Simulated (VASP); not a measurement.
# TePb (Fm-3m) in VASP: notebook

Runs on TePb. Level: r2SCAN. Tasks: single point.

Program: VASP 6.6.1. These are calculated values, not measurements. Logs are shortened: lines on timing, memory, paths and dates and some standing lists are left out, and cuts for length are marked.

### 1 The cell of the first run

The structure is cubic, space group Fm-3m (No. 225). The conventional cell has a = 6.462 Å, b = 6.462 Å, c = 6.462 Å, α = 90.00°, β = 90.00°, γ = 90.00°. Within 4.3 Å of Te (site symmetry m-3m) lie 6 Pb at 3.23 Å. Pb (site symmetry m-3m) has 6 Te at 3.23 Å within 4.3 Å.

### 2 Single point, r2SCAN

POSCAR

```
TePb
1.0
    0.0000000000      3.2310000000      3.2310000000
    3.2310000000      0.0000000000      3.2310000000
    3.2310000000      3.2310000000      0.0000000000
Te Pb
1 1
Direct
    0.5000000000      0.5000000000      0.5000000000
    0.0000000000      0.0000000000      0.0000000000
```

INCAR.step1

```
SYSTEM = TePb
PREC = Accurate ; ENCUT = 550
ISMEAR = 0 ; SIGMA = 0.02
LREAL = .False. ; LASPH = .True.
NELM = 120 ; NBANDS = 17
GGA = PE ; ALGO = Normal
EDIFF = 1E-5 ; LWAVE = .True.
LCHARG = .False. ; GGA_COMPAT = .False.
```

INCAR.step2

```
SYSTEM = TePb
PREC = Accurate ; ENCUT = 550
EDIFF = 1E-6 ; ISMEAR = 0
SIGMA = 0.02 ; LREAL = .False.
LASPH = .True. ; NELM = 120
ALGO = Normal ; ISIF = 2
LWAVE = .False. ; LCHARG = .False.
METAGGA = R2SCAN ; LMIXTAU = .True.
NBANDS = 17 ; ISTART = 1
GGA_COMPAT = .False.
```

KPOINTS

```
regular mesh
0
Gamma
  8 8 8
  0 0 0
```

Potentials or basis: VASP PAW PBE potentials, release 64 (Te, Pb_d).

The run is started by

```bash
cat potpaw_PBE.64/Te/POTCAR potpaw_PBE.64/Pb_d/POTCAR > POTCAR
cp INCAR.step1 INCAR
mpirun -np 1 vasp_std > vasp.out
cp INCAR.step2 INCAR
mpirun -np 1 vasp_std > vasp.out
```

OUTCAR:

```text
SYSTEM = TePb
   PREC = Accurate
   ENCUT = 550
   EDIFF = 1E-6
   ISMEAR = 0
   LREAL = .False.
   LASPH = .True.
   NELM = 120
   ISIF = 2
   METAGGA = R2SCAN
   ISTART = 1

 ion  position               nearest neighbor table
   1  0.500  0.500  0.500-   2 3.23   2 3.23   2 3.23   2 3.23   2 3.23   2 3.23
   2  0.000  0.000  0.000-   1 3.23   1 3.23   1 3.23   1 3.23   1 3.23   1 3.23

  LATTYP: Found a face centered cubic cell.
 ALAT       =     6.4620000000

  Lattice vectors:

 A1 = (   0.0000000000,   3.2310000000,   3.2310000000)
 A2 = (   3.2310000000,   0.0000000000,   3.2310000000)
 A3 = (   3.2310000000,   3.2310000000,   0.0000000000)

Analysis of symmetry for initial positions (statically):
=====================================================================
 Subroutine PRICEL returns:
 Original cell was already a primitive cell.

 Routine SETGRP: Setting up the symmetry group for a
 face centered cubic supercell.

 Subroutine GETGRP returns: Found 48 space group operations
 (whereof 48 operations were pure point group operations)
 out of a pool of 48 trial point group operations.

The static configuration has the point symmetry O_h .

Analysis of symmetry for dynamics (positions and initial velocities):
=====================================================================
 Subroutine PRICEL returns:
 Original cell was already a primitive cell.

 Routine SETGRP: Setting up the symmetry group for a
 face centered cubic supercell.

 Subroutine GETGRP returns: Found 48 space group operations
 (whereof 48 operations were pure point group operations)
 out of a pool of 48 trial point group operations.

The dynamic configuration has the point symmetry O_h .

 Subroutine INISYM returns: Found 48 space group operations
 (whereof 48 operations are pure point group operations),
 and found     1 'primitive' translations

----------------------------------------------------------------------------------------

                                     Primitive cell

  volume of cell :      67.4592

  direct lattice vectors                    reciprocal lattice vectors
     0.000000000  3.231000000  3.231000000    -0.154750851  0.154750851  0.154750851
     3.231000000  0.000000000  3.231000000     0.154750851 -0.154750851  0.154750851
     3.231000000  3.231000000  0.000000000     0.154750851  0.154750851 -0.154750851

  length of vectors
     4.569324020  4.569324020  4.569324020     0.268036337  0.268036337  0.268036337

  position of ions in fractional coordinates (direct lattice)
     0.500000000  0.500000000  0.500000000
     0.000000000  0.000000000  0.000000000

  ion indices of the primitive-cell ions
   primitive index   ion index
                 1           1
                 2           2

----------------------------------------------------------------------------------------

 KPOINTS: regular mesh

Automatic generation of k-mesh.
 Grid dimensions read from file:
 generate k-points for:    8    8    8

 Generating k-lattice:

  Cartesian coordinates                     Fractional coordinates (reciprocal lattice)
    -0.019343856  0.019343856  0.019343856     0.125000000  0.000000000  0.000000000
     0.019343856 -0.019343856  0.019343856     0.000000000  0.125000000  0.000000000
     0.019343856  0.019343856 -0.019343856     0.000000000  0.000000000  0.125000000

  Length of vectors
     0.033504542  0.033504542  0.033504542

  Shift w.r.t. Gamma in fractional coordinates (k-lattice)
     0.000000000  0.000000000  0.000000000

 Subroutine IBZKPT returns following result:
 ===========================================

 Found     29 irreducible k-points:

 Following reciprocal coordinates:
            Coordinates               Weight
  0.000000  0.000000  0.000000      1.000000
  0.125000  0.000000  0.000000      8.000000
  0.250000  0.000000  0.000000      8.000000
  0.375000  0.000000  0.000000      8.000000
  0.500000  0.000000  0.000000      4.000000
  0.125000  0.125000  0.000000      6.000000
[... 16 lines left out ...]
  0.500000  0.250000  0.125000     48.000000
 -0.375000  0.250000  0.125000     24.000000
 [... further k-points ...]
   k-points           NKPTS =     29   k-points in BZ     NKDIM =     29   number of bands    NBANDS=     17
   number of dos      NEDOS =    301   number of ions     NIONS =      2
   total plane-waves  NPLWV =  46656
   dimension x,y,z NGX =    36 NGY =   36 NGZ =   36
   dimension x,y,z NGXF=    72 NGYF=   72 NGZF=   72
   ions per type =               1   1
   NGX,Y,Z   is equivalent  to a cutoff of  13.10, 13.10, 13.10 a.u.
   NGXF,Y,Z  is equivalent  to a cutoff of  26.20, 26.20, 26.20 a.u.
 SYSTEM =  TePb
   PREC   = accura    normal or accurate (medium, high low for compatibility)
   ISTART =      1    job   : 0-new  1-cont  2-samecut
   ICHARG =      0    charge: 1-file 2-atom 10-const
   ISPIN  =      1    spin polarized calculation?
   LNONCOLLINEAR =      F non collinear calculations
   LSORBIT =      F    spin-orbit coupling
   LASPH  =      T    aspherical Exc in radial PAW
   ENCUT  =  550.0 eV  40.42 Ry    6.36 a.u.   8.74  8.74  8.74*2*pi/ulx,y,z
   NELM   =    120;   NELMIN=  2; NELMDL=  0     # of ELM steps
   EDIFF  = 0.1E-05   stopping-criterion for ELM
   LREAL  =      F    real-space projection
   EDIFFG = 0.1E-04   stopping-criterion for IOM
   NSW    =      0    number of steps for IOM
   IBRION =     -1    ionic relax: 0-MD 1-quasi-New 2-CG
   NFREE  =      0    steps in history (QN), initial steepest desc. (CG)
   ISIF   =      2    stress and relaxation
   ISYM   =      2    0-nonsym 1-usesym 2-fastsym
   POTIM  = 0.5000    time-step for ionic-motion
   TEBEG  =    0.0;   TEEND  =   0.0 temperature during run
   PSTRESS=    0.0 pullay stress
   NELECT =      20.0000    total number of electrons
   NUPDOWN=      -1.0000    fix difference up-down
   EMIN   =  10.00;   EMAX   =-10.00  energy-range for DOS
   EFERMI =   0.00;   METHOD = LEGACY
   ISMEAR =     0;   SIGMA  =   0.02  broadening in eV -4-tet -1-fermi 0-gaus
   EFERMI_NEDOS =   21; number of points for ismear=-14 and -15
   IALGO  =     38    algorithm
   IMIX   =      4    mixing-type and parameters
     AMIX     =   0.40;   BMIX     =  1.00
     AMIX_MAG =   1.60;   BMIX_MAG =  1.00
  volume/ion in A,a.u.               =      33.73       227.62
  Fermi-wavevector in a.u.,A,eV,Ry     =   1.091619  2.062861 16.213147  1.191633
  Thomas-Fermi vector in A             =   2.227868
   LORBIT       =      0    0 simple, 1 ext, 2 COOP (PROOUT), +10 PAW based schemes
   METAGGA = R2SCAN    functional components
   LHFCALC =     F    Hartree Fock is set to
   AEXX    =    0.0000 exact exchange contribution
   IVDW    =     0    specifies the selected vdW correction
   LEPSILON=     F    determine dielectric tensor
   LRPA    =     F    only Hartree local field effects (RPA)
 non-spin polarized calculation
 Gauss-broadening in eV      SIGMA  =   0.02
  energy-cutoff  :      550.00
  volume of cell :       67.46
 maximum number of plane-waves:      1996
   NGX = 17   NGY = 17   NGZ = 17

 number of electron      20.0000003 magnetization

 Free energy of the ion-electron system (eV)
  ---------------------------------------------------
  ext. energy  EPLUGINS =         0.00000000
  ---------------------------------------------------
  free energy    TOTEN  =       -82.69505302 eV

  energy without entropy =      -82.69505302  energy(sigma->0) =      -82.69505302

 E-fermi :   5.6647     XC(G=0):  -9.8160

 val. band max:        5.5188365214   @ k =   0.5000   0.0000   0.0000
 cond. band min:       6.5399559825   @ k =   0.5000   0.0000   0.0000
 fundamental gap:      1.0211194611
 Fermi energy:         5.6646928753

 k-point     1 :       0.0000    0.0000    0.0000
  band No.  band energies     occupation
      1     -11.8615      2.00000
      2     -11.8615      2.00000
      3     -11.8493      2.00000
      4     -11.8493      2.00000
      5     -11.8493      2.00000
      6      -7.0054      2.00000
[... 9 lines left out ...]
     16      11.6931      0.00000
     17      13.3377      0.00000

 k-point     2 :       0.1250    0.0000    0.0000
  band No.  band energies     occupation
      1     -11.8635      2.00000
      2     -11.8635      2.00000
      3     -11.8490      2.00000
      4     -11.8472      2.00000
      5     -11.8472      2.00000
      6      -6.8646      2.00000
[... 9 lines left out ...]
     16      11.9964      0.00000
     17      14.4468      0.00000

 k-point     3 :       0.2500    0.0000    0.0000
  band No.  band energies     occupation
      1     -11.8693      2.00000
      2     -11.8693      2.00000
      3     -11.8481      2.00000
      4     -11.8412      2.00000
      5     -11.8412      2.00000
      6      -6.4591      2.00000
[... 9 lines left out ...]
     16      12.8219      0.00000
     17      16.4309      0.00000

 k-point     4 :       0.3750    0.0000    0.0000
  band No.  band energies     occupation
      1     -11.8755      2.00000
      2     -11.8755      2.00000
      3     -11.8473      2.00000
      4     -11.8348      2.00000
      5     -11.8348      2.00000
      6      -5.8746      2.00000
[... 9 lines left out ...]
     16      14.0812      0.00000
     17      16.7975      0.00000

 k-point     5 :       0.5000    0.0000    0.0000
  band No.  band energies     occupation
      1     -11.8780      2.00000
      2     -11.8780      2.00000
      3     -11.8470      2.00000
      4     -11.8321      2.00000
      5     -11.8321      2.00000
      6      -5.4933      2.00000
[... 9 lines left out ...]
     16      15.2103      0.00000
     17      15.2103      0.00000

 k-point     6 :       0.1250    0.1250    0.0000
  band No.  band energies     occupation
      1     -11.8686      2.00000
      2     -11.8598      2.00000
      3     -11.8508      2.00000
      4     -11.8458      2.00000
      5     -11.8458      2.00000
      6      -6.8177      2.00000
[... 9 lines left out ...]
     16      12.5220      0.00000
     17      13.9591      0.00000

 k-point     7 :       0.2500    0.1250    0.0000
  band No.  band energies     occupation
      1     -11.8767      2.00000
      2     -11.8615      2.00000
      3     -11.8507      2.00000
      4     -11.8417      2.00000
      5     -11.8402      2.00000
      6      -6.5010      2.00000
[... 9 lines left out ...]
     16      13.4000      0.00000
     17      15.0651      0.00000

 k-point     8 :       0.3750    0.1250    0.0000
  band No.  band energies     occupation
      1     -11.8834      2.00000
      2     -11.8677      2.00000
      3     -11.8483      2.00000
      4     -11.8376      2.00000
      5     -11.8337      2.00000
      6      -5.9720      2.00000
[... 9 lines left out ...]
     16      14.6168      0.00000
     17      16.4322      0.00000
[... 203 lines left out ...]
      1     -11.9230      2.00000
      2     -11.8563      2.00000
      3     -11.8538      2.00000
      4     -11.8261      2.00000
      5     -11.8250      2.00000
      6      -5.2754      2.00000
[... 9 lines left out ...]
     16      16.3423      0.00000
     17      16.6633      0.00000

 k-point    20 :      -0.3750    0.3750    0.0000
  band No.  band energies     occupation
      1     -11.9135      2.00000
      2     -11.8609      2.00000
      3     -11.8501      2.00000
      4     -11.8303      2.00000
      5     -11.8268      2.00000
      6      -5.1235      2.00000
[... 9 lines left out ...]
     16      15.0887      0.00000
     17      17.0747      0.00000

 k-point    21 :       0.5000    0.5000    0.0000
  band No.  band energies     occupation
      1     -11.9312      2.00000
      2     -11.8591      2.00000
      3     -11.8501      2.00000
      4     -11.8232      2.00000
      5     -11.8232      2.00000
      6      -5.2211      2.00000
[... 9 lines left out ...]
     16      17.1109      0.00000
     17      17.1847      0.00000

 k-point    22 :       0.3750    0.2500    0.1250
  band No.  band energies     occupation
      1     -11.8861      2.00000
      2     -11.8630      2.00000
      3     -11.8504      2.00000
      4     -11.8371      2.00000
      5     -11.8359      2.00000
      6      -6.1218      2.00000
[... 9 lines left out ...]
     16      14.6964      0.00000
     17      14.9985      0.00000

 k-point    23 :       0.5000    0.2500    0.1250
  band No.  band energies     occupation
      1     -11.8922      2.00000
      2     -11.8680      2.00000
      3     -11.8467      2.00000
      4     -11.8357      2.00000
      5     -11.8315      2.00000
      6      -5.5998      2.00000
[... 9 lines left out ...]
     16      14.9261      0.00000
     17      16.1492      0.00000

 k-point    24 :      -0.3750    0.2500    0.1250
  band No.  band energies     occupation
      1     -11.8942      2.00000
      2     -11.8707      2.00000
      3     -11.8432      2.00000
      4     -11.8375      2.00000
      5     -11.8293      2.00000
      6      -5.2866      2.00000
[... 9 lines left out ...]
     16      15.7943      0.00000
     17      16.2805      0.00000

 [... further k-points ...]

------------------------ aborting loop because EDIFF is reached ----------------------------------------

  FORCE on cell =-STRESS in cart. coord.  units (eV):
  Direction    XX          YY          ZZ          XY          YZ          ZX
  --------------------------------------------------------------------------------------
  -------------------------------------------------------------------------------------
  Total        0.6437581      0.6437581      0.6437581      0.0000000     -0.0000000      0.0000000
  in kB       15.2894700     15.2894700     15.2894700      0.0000000     -0.0000000      0.0000000
  external PRESSURE =      15.2894700 kB  Pullay stress =       0.0000000 kB

 VOLUME and BASIS-vectors are now :
 -----------------------------------------------------------------------------
  energy-cutoff  :      550.00
  volume of cell :       67.46
      direct lattice vectors                 reciprocal lattice vectors
     0.000000000  3.231000000  3.231000000    -0.154750851  0.154750851  0.154750851
     3.231000000  0.000000000  3.231000000     0.154750851 -0.154750851  0.154750851
     3.231000000  3.231000000  0.000000000     0.154750851  0.154750851 -0.154750851

 POSITION                                       TOTAL-FORCE (eV/Angst)
 -----------------------------------------------------------------------------------
      3.23100      3.23100      3.23100         0.000000     -0.000000      0.000000
      0.00000      0.00000      0.00000        -0.000000      0.000000     -0.000000
 -----------------------------------------------------------------------------------
    total drift:                               -0.000000      0.000000      0.000000

  FREE ENERGIE OF THE ION-ELECTRON SYSTEM (eV)
  ---------------------------------------------------
  free  energy   TOTEN  =       -82.6950530201 eV

  energy  without entropy=      -82.6950530201  energy(sigma->0) =      -82.69505302
```

Wall time 2.6 min (1 thread of Intel Xeon (Emerald Rapids), shared host); peak memory 0.24 GiB.

What came out:

- Free energy: -82.6951 eV
- Pressure: 1.5 GPa
- Band gap on the k mesh: 1.02 eV

Levels at points of the mesh, in eV from the valence-band top:
| k point | band 8 | band 9 | band 10 | band 11 | band 12 | band 13 |
| --- | --- | --- | --- | --- | --- | --- |
| (0.00, 0.00, 0.00) | -1.50 | -1.50 | -1.50 | 4.35 | 4.35 | 4.35 |
| (0.50, 0.00, 0.00) | -1.02 | -1.02 | 0.00 | 1.02 | 1.41 | 1.41 |
| (0.50, 0.50, 0.00) | -4.70 | -2.98 | -2.98 | 3.58 | 5.82 | 5.82 |

Caveat: the PAW data sets were made with another functional, which shifts forces and pressure a little; spin-orbit coupling is left out, which moves the levels of the heavy elements.

### 3 Single point, r2SCAN

POSCAR is that of step 2.

INCAR.step1

```
PREC = Accurate
ENCUT = 550
ISMEAR = 0
SIGMA = 0.1
LREAL = F
LASPH = T
NELM = 120
NBANDS = 17
GGA = PE
ALGO = Normal
EDIFF = 1E-5
LWAVE = T
LCHARG = F
GGA_COMPAT = F
```

INCAR.step2

```
PREC = Accurate
ENCUT = 550
EDIFF = 1E-6
ISMEAR = 0
SIGMA = 0.1
LREAL = F
LASPH = T
NELM = 120
ALGO = Normal
ISIF = 2
LWAVE = F
LCHARG = F
METAGGA = R2SCAN
LMIXTAU = T
NBANDS = 17
ISTART = 1
GGA_COMPAT = F
```

KPOINTS

```
regular mesh
0
Gamma
  6 6 6
```

Potentials or basis: VASP PAW PBE potentials, release 64 (Te, Pb_d).

The run is started by

```bash
cat potpaw_PBE.64/Te/POTCAR potpaw_PBE.64/Pb_d/POTCAR > POTCAR
cp INCAR.step1 INCAR
mpirun -np 1 vasp_std > vasp.out
cp INCAR.step2 INCAR
mpirun -np 1 vasp_std > vasp.out
```

It took 44 s on 1 thread of Intel Xeon 8481C, shared host; peak memory 0.22 GiB.

It converged, with:

```
Free energy            : -82.6951 eV
Pressure               : 1.6 GPa
Band gap on the k mesh : 1.02 eV
```

Levels at points of the mesh, in eV from the valence-band top:
| k point | band 6 | band 7 | band 8 | band 9 | band 10 | band 11 | band 12 | band 13 | band 14 | band 15 |
| --- | --- | --- | --- | --- | --- | --- | --- | --- | --- | --- |
| (0.00, 0.00, 0.00) | -12.52 | -5.64 | -1.50 | -1.50 | -1.50 | 4.34 | 4.34 | 4.34 | 6.17 | 6.17 |
| (0.50, 0.00, 0.00) | -11.01 | -8.90 | -1.02 | -1.02 | 0.00 | 1.02 | 1.41 | 1.41 | 8.94 | 9.69 |
| (0.50, 0.50, 0.00) | -10.74 | -7.51 | -4.70 | -2.98 | -2.98 | 3.58 | 5.82 | 5.82 | 7.17 | 10.52 |

Caveat: the PAW data sets were made with another functional, which shifts forces and pressure a little; spin-orbit coupling is left out, which moves the levels of the heavy elements. A k mesh can miss the band edges.
